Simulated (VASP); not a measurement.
# Na (P1) in VASP: single point with PBE

Aim: the single point of Na with PBE.

Everything below comes from runs of VASP 6.6.1. Logs are shortened: lines on timing, memory, paths and dates and some standing lists are left out, and cuts for length are marked.

## (1) The cell of the first run

The typed cell holds 18 atoms: a = 9.258 Å, b = 9.258 Å, c = 9.258 Å, α = 78.10°, β = 78.10°, γ = 78.10°.

## (2) Single point, PBE

Contents of INCAR:

```
SYSTEM = Na
ALGO     = Normal         ! electronic algorithm
EDIFF    = 1E-6           ! SCF threshold, eV
ENCUT    = 520            ! plane-wave cutoff, eV
GGA      = PE             ! functional
ISIF     = 2              ! what is computed and relaxed
ISMEAR   = -1             ! smearing method
LASPH    = .True.         ! aspherical terms in the spheres
LCHARG   = .True.         ! write CHGCAR
LELF     = .True.         ! ELF
LREAL    = Auto         
LVHAR    = .True.       
LWAVE    = .False.        ! write WAVECAR
NBANDS   = 78             ! bands
NELM     = 80             ! most SCF steps
PREC     = Accurate       ! precision mode
SIGMA    = 0.2241         ! smearing width, eV
```

Contents of KPOINTS:

```
Automatic mesh
0
Gamma
  2 2 2
  0.5 0.5 0.5
```

Contents of POSCAR:

```
Na
1.0
   -5.8329003371      3.3676265798      6.3526518305
    0.0000000000     -6.7352531595      6.3526518305
    5.8329003371      3.3676265798      6.3526518305
Na
18
Direct
    0.5445167976      0.4754852441      0.3026945619
    0.8320331309      0.1001411025      0.2101010233
    0.1002648713      0.5410173161      0.6203725064
    0.2141601258      0.8976136320      0.1322761620
    0.6402506679      0.1629924645      0.4820778985
    0.8751694318      0.4462479580      0.8948109469
    0.8240194482      0.8469402922      0.6901764276
    0.1578697201      0.1565255562      0.8220350197
    0.4864092409      0.9510760632      0.8394910494
    0.5209510814      0.8520972293      0.4870489078
    0.8324108711      0.3583991939      0.3495162840
    0.1183367717      0.8067511569      0.8503811670
    0.2133509250      0.3130287163      0.4232902227
    0.5059787447      0.5408999246      0.7371344172
    0.6830091896      0.7602380203      0.2192498514
    0.8288174221      0.1949246271      0.7189835551
    0.1981589741      0.3575532326      0.0681581244
    0.5744962166      0.0979963992      0.1101148894
```

Potentials or basis: VASP PAW PBE potentials, release 64 (Na_pv).

Launch:

```sh
cat potpaw_PBE.64/Na_pv/POTCAR > POTCAR
mpirun -np 1 vasp_std > vasp.out
```

OUTCAR:

```text
SYSTEM = Na
   EDIFF = 1E-6
   ENCUT = 520
   GGA = PE
   ISIF = 2
   ISMEAR = -1
   LASPH = .True.
   LREAL = Auto
   NELM = 80
   PREC = Accurate

 ion  position               nearest neighbor table
   1  0.545  0.475  0.303-  11 2.75
   2  0.832  0.100  0.210-  18 2.73
   3  0.100  0.541  0.620-
   4  0.214  0.898  0.132-
   5  0.640  0.163  0.482-  11 2.73
   6  0.875  0.446  0.895-
   7  0.824  0.847  0.690-
   8  0.158  0.157  0.822-
   9  0.486  0.951  0.839-
  10  0.521  0.852  0.487-
  11  0.832  0.358  0.350-   5 2.73   1 2.75
  12  0.118  0.807  0.850-
  13  0.213  0.313  0.423-
  14  0.506  0.541  0.737-
  15  0.683  0.760  0.219-
  16  0.829  0.195  0.719-
  17  0.198  0.358  0.068-
  18  0.574  0.098  0.110-   2 2.73

  LATTYP: Found a trigonal (rhomboedric) cell.
 ALAT       =     9.2584999003
 COS(alpha) =     0.2061876429

  Lattice vectors:

 A1 = (  -5.8329003371,   3.3676265798,   6.3526518305)
 A2 = (   0.0000000000,  -6.7352531595,   6.3526518305)
 A3 = (   5.8329003371,   3.3676265798,   6.3526518305)

Analysis of symmetry for initial positions (statically):
=====================================================================
 Subroutine PRICEL returns:
 Original cell was already a primitive cell.

 Routine SETGRP: Setting up the symmetry group for a
 trigonal (rhombohedral) supercell.

 Subroutine GETGRP returns: Found  1 space group operations
 (whereof  1 operations were pure point group operations)
 out of a pool of 12 trial point group operations.

The static configuration has the point symmetry C_1 .

Analysis of symmetry for dynamics (positions and initial velocities):
=====================================================================
 Subroutine PRICEL returns:
 Original cell was already a primitive cell.

 Routine SETGRP: Setting up the symmetry group for a
 trigonal (rhombohedral) supercell.

 Subroutine GETGRP returns: Found  1 space group operations
 (whereof  1 operations were pure point group operations)
 out of a pool of 12 trial point group operations.

The dynamic configuration has the point symmetry C_1 .

 Subroutine INISYM returns: Found  1 space group operations
 (whereof  1 operations are pure point group operations),
 and found     1 'primitive' translations

----------------------------------------------------------------------------------------

                                     Primitive cell

  volume of cell :     748.7120

  direct lattice vectors                    reciprocal lattice vectors
    -5.832900337  3.367626580  6.352651831    -0.085720649  0.049490840  0.052471526
     0.000000000 -6.735253160  6.352651831     0.000000000 -0.098981679  0.052471526
     5.832900337  3.367626580  6.352651831     0.085720649  0.049490840  0.052471526

  length of vectors
     9.258499900  9.258499900  9.258499900     0.112029611  0.112029611  0.112029611

  position of ions in fractional coordinates (direct lattice)
     0.544516798  0.475485244  0.302694562
     0.832033131  0.100141102  0.210101023
     0.100264871  0.541017316  0.620372506
     0.214160126  0.897613632  0.132276162
     0.640250668  0.162992465  0.482077899
     0.875169432  0.446247958  0.894810947
[... 10 lines left out ...]
     0.198158974  0.357553233  0.068158124
     0.574496217  0.097996399  0.110114889

  ion indices of the primitive-cell ions
   primitive index   ion index
                 1           1
                 2           2
                 3           3
                 4           4
                 5           5
                 6           6
[... 10 lines left out ...]
                17          17
                18          18

----------------------------------------------------------------------------------------

 KPOINTS: Automatic mesh

Automatic generation of k-mesh.
 Grid dimensions read from file:
 generate k-points for:    2    2    2

 Generating k-lattice:

  Cartesian coordinates                     Fractional coordinates (reciprocal lattice)
    -0.042860324  0.024745420  0.026235763     0.500000000  0.000000000  0.000000000
     0.000000000 -0.049490840  0.026235763    -0.000000000  0.500000000 -0.000000000
     0.042860324  0.024745420  0.026235763     0.000000000  0.000000000  0.500000000

  Length of vectors
     0.056014806  0.056014806  0.056014806

  Shift w.r.t. Gamma in fractional coordinates (k-lattice)
     0.500000000  0.500000000  0.500000000

 Subroutine IBZKPT returns following result:
 ===========================================

 Found      4 irreducible k-points:

 Following reciprocal coordinates:
            Coordinates               Weight
  0.250000  0.250000  0.250000      2.000000
 -0.250000  0.250000  0.250000      2.000000
  0.250000 -0.250000  0.250000      2.000000
  0.250000  0.250000 -0.250000      2.000000
   k-points           NKPTS =      4   k-points in BZ     NKDIM =      4   number of bands    NBANDS=     78
   number of dos      NEDOS =    301   number of ions     NIONS =     18
   total plane-waves  NPLWV = 343000
   dimension x,y,z NGX =    70 NGY =   70 NGZ =   70
   dimension x,y,z NGXF=   140 NGYF=  140 NGZF=  140
   ions per type =              18
   NGX,Y,Z   is equivalent  to a cutoff of  12.57, 12.57, 12.57 a.u.
   NGXF,Y,Z  is equivalent  to a cutoff of  25.14, 25.14, 25.14 a.u.
 SYSTEM =  Na
   PREC   = accura    normal or accurate (medium, high low for compatibility)
   ISTART =      0    job   : 0-new  1-cont  2-samecut
   ICHARG =      2    charge: 1-file 2-atom 10-const
   ISPIN  =      1    spin polarized calculation?
   LNONCOLLINEAR =      F non collinear calculations
   LSORBIT =      F    spin-orbit coupling
   LASPH  =      T    aspherical Exc in radial PAW
   ENCUT  =  520.0 eV  38.22 Ry    6.18 a.u.  17.21 17.21 17.21*2*pi/ulx,y,z
   NELM   =     80;   NELMIN=  2; NELMDL= -5     # of ELM steps
   EDIFF  = 0.1E-05   stopping-criterion for ELM
   LREAL  =      T    real-space projection
   EDIFFG = 0.1E-04   stopping-criterion for IOM
   NSW    =      0    number of steps for IOM
   IBRION =     -1    ionic relax: 0-MD 1-quasi-New 2-CG
   NFREE  =      0    steps in history (QN), initial steepest desc. (CG)
   ISIF   =      2    stress and relaxation
   ISYM   =      2    0-nonsym 1-usesym 2-fastsym
   POTIM  = 0.5000    time-step for ionic-motion
   TEBEG  =    0.0;   TEEND  =   0.0 temperature during run
   PSTRESS=    0.0 pullay stress
   NELECT =     126.0000    total number of electrons
   NUPDOWN=      -1.0000    fix difference up-down
   EMIN   =  10.00;   EMAX   =-10.00  energy-range for DOS
   EFERMI =   0.00;   METHOD = LEGACY
   ISMEAR =    -1;   SIGMA  =   0.22  broadening in eV -4-tet -1-fermi 0-gaus
   EFERMI_NEDOS =   21; number of points for ismear=-14 and -15
   IALGO  =     38    algorithm
   IMIX   =      4    mixing-type and parameters
     AMIX     =   0.40;   BMIX     =  1.00
     AMIX_MAG =   1.60;   BMIX_MAG =  1.00
  volume/ion in A,a.u.               =      41.60       280.70
  Fermi-wavevector in a.u.,A,eV,Ry     =   0.903844  1.708017 11.115058  0.816934
  Thomas-Fermi vector in A             =   2.027219
   LORBIT       =      0    0 simple, 1 ext, 2 COOP (PROOUT), +10 PAW based schemes
   GGA     = PE    functional components
   LHFCALC =     F    Hartree Fock is set to
   AEXX    =    0.0000 exact exchange contribution
   IVDW    =     0    specifies the selected vdW correction
   LEPSILON=     F    determine dielectric tensor
   LRPA    =     F    only Hartree local field effects (RPA)
 non-spin polarized calculation
  energy-cutoff  :      520.00
  volume of cell :      748.71
 maximum number of plane-waves:     20178
 NGX is ok and might be reduce to    70

 number of electron     125.9999997 magnetization

 Free energy of the ion-electron system (eV)
  ---------------------------------------------------
  ext. energy  EPLUGINS =         0.00000000
  ---------------------------------------------------
  free energy    TOTEN  =       -20.30623332 eV

  energy without entropy =      -18.58070572  energy(sigma->0) =      -19.44346952

 E-fermi :   0.0316     XC(G=0):  -6.1167

 val. band max:       -0.0523852336   @ k =   0.2500   0.2500  -0.2500
 cond. band min:       0.0474552292   @ k =  -0.2500   0.2500   0.2500
 fundamental gap:      0.0998404627
 Fermi energy:         0.0315648197

 k-point     1 :       0.2500    0.2500    0.2500
  band No.  band energies     occupation
      1     -25.3244      2.00000
      2     -25.2989      2.00000
      3     -25.2832      2.00000
      4     -25.2735      2.00000
      5     -25.2552      2.00000
      6     -25.2532      2.00000
[... 67 lines left out ...]
     74       2.0169      0.00028
     75       2.4037      0.00005

 k-point     2 :      -0.2500    0.2500    0.2500
  band No.  band energies     occupation
      1     -25.3244      2.00000
      2     -25.2989      2.00000
      3     -25.2832      2.00000
      4     -25.2735      2.00000
      5     -25.2552      2.00000
      6     -25.2532      2.00000
[... 67 lines left out ...]
     74       2.2377      0.00011
     75       2.3203      0.00007

 k-point     3 :       0.2500   -0.2500    0.2500
  band No.  band energies     occupation
      1     -25.3244      2.00000
      2     -25.2989      2.00000
      3     -25.2832      2.00000
      4     -25.2735      2.00000
      5     -25.2552      2.00000
      6     -25.2532      2.00000
[... 67 lines left out ...]
     74       2.2354      0.00011
     75       2.3372      0.00007

 k-point     4 :       0.2500    0.2500   -0.2500
  band No.  band energies     occupation
      1     -25.3244      2.00000
      2     -25.2989      2.00000
      3     -25.2832      2.00000
      4     -25.2735      2.00000
      5     -25.2552      2.00000
      6     -25.2532      2.00000
[... 67 lines left out ...]
     74       2.1805      0.00014
     75       2.2886      0.00008
 [bands above 75 left out]

------------------------ aborting loop because EDIFF is reached ----------------------------------------

  FORCE on cell =-STRESS in cart. coord.  units (eV):
  Direction    XX          YY          ZZ          XY          YZ          ZX
  --------------------------------------------------------------------------------------
  -------------------------------------------------------------------------------------
  Total        4.1859745      4.4290041      5.3602584     -0.7268651     -0.1115527      0.0284252
  in kB        8.9576146      9.4776764     11.4704780     -1.5554270     -0.2387128      0.0608275
  external PRESSURE =       9.9685897 kB  Pullay stress =       0.0000000 kB

 VOLUME and BASIS-vectors are now :
 -----------------------------------------------------------------------------
  energy-cutoff  :      520.00
  volume of cell :      748.71
      direct lattice vectors                 reciprocal lattice vectors
    -5.832900337  3.367626580  6.352651831    -0.085720649  0.049490840  0.052471526
     0.000000000 -6.735253160  6.352651831     0.000000000 -0.098981679  0.052471526
     5.832900337  3.367626580  6.352651831     0.085720649  0.049490840  0.052471526

 POSITION                                       TOTAL-FORCE (eV/Angst)
 -----------------------------------------------------------------------------------
     -1.41053     -0.34942      8.40263         0.407231     -0.649969     -0.597321
     -3.62767      2.83504      7.25648        -0.881813      0.483746      0.067901
      3.03374     -1.21705      8.01485        -0.209098     -0.218165      0.245023
     -0.47762     -4.87899      7.90302         0.264741      0.283355      0.299478
     -0.92261      2.68179      8.16520         1.036960      0.254966     -0.384923
      0.11457      2.95504     14.07893         0.545396     -0.101305      0.166001
[... 10 lines left out ...]
     -0.75828     -1.51135      3.96323        -0.112575     -0.101642      0.059366
     -2.70869      1.64548      4.97163         0.257481     -0.680761     -0.357257
 -----------------------------------------------------------------------------------
    total drift:                                0.000180      0.000266     -0.000400

  FREE ENERGIE OF THE ION-ELECTRON SYSTEM (eV)
  ---------------------------------------------------
  free  energy   TOTEN  =       -20.3062333239 eV

  energy  without entropy=      -18.5807057172  energy(sigma->0) =      -19.44346952
```

It took 3.5 min on 1 thread of AMD EPYC 9R45 (Zen 5), shared host; peak memory 0.66 GiB.

What came out:

* Free energy: -20.3062 eV
* Pressure: 1.0 GPa
* Largest force: 1.371 eV/Å
* Band gap on the k mesh: zero (bands 63 and 64 overlap by 0.46 eV)

Forces on the atoms (eV/Å):
```
Na   0.407 -0.650 -0.597
Na  -0.882  0.484  0.068
Na  -0.209 -0.218  0.245
Na   0.265  0.283  0.299
Na   1.037  0.255 -0.385
Na   0.545 -0.101  0.166
Na  -0.135  0.091 -0.195
Na  -0.129 -0.109  0.045
Na   0.003  0.081 -0.014
Na   0.488 -0.164 -0.010
Na  -0.746 -0.087  1.146
Na  -0.041  0.176 -0.145
Na  -0.136  0.380 -0.239
Na   0.050  0.171 -0.079
Na  -0.757  0.146 -0.101
Na   0.094  0.045  0.093
Na  -0.113 -0.102  0.059
Na   0.257 -0.681 -0.357
```

Stress tensor (GPa, compression positive):
```
 0.90 -0.16  0.01
-0.16  0.95 -0.02
 0.01 -0.02  1.15
```

Caveat: the atoms stand as in a frame of molecular dynamics; forces of over 1 eV/Å act on the atoms, so gaps and moduli don't describe the material at rest.

The gap in the log of VASP goes by the Fermi energy; the results here count the filled bands.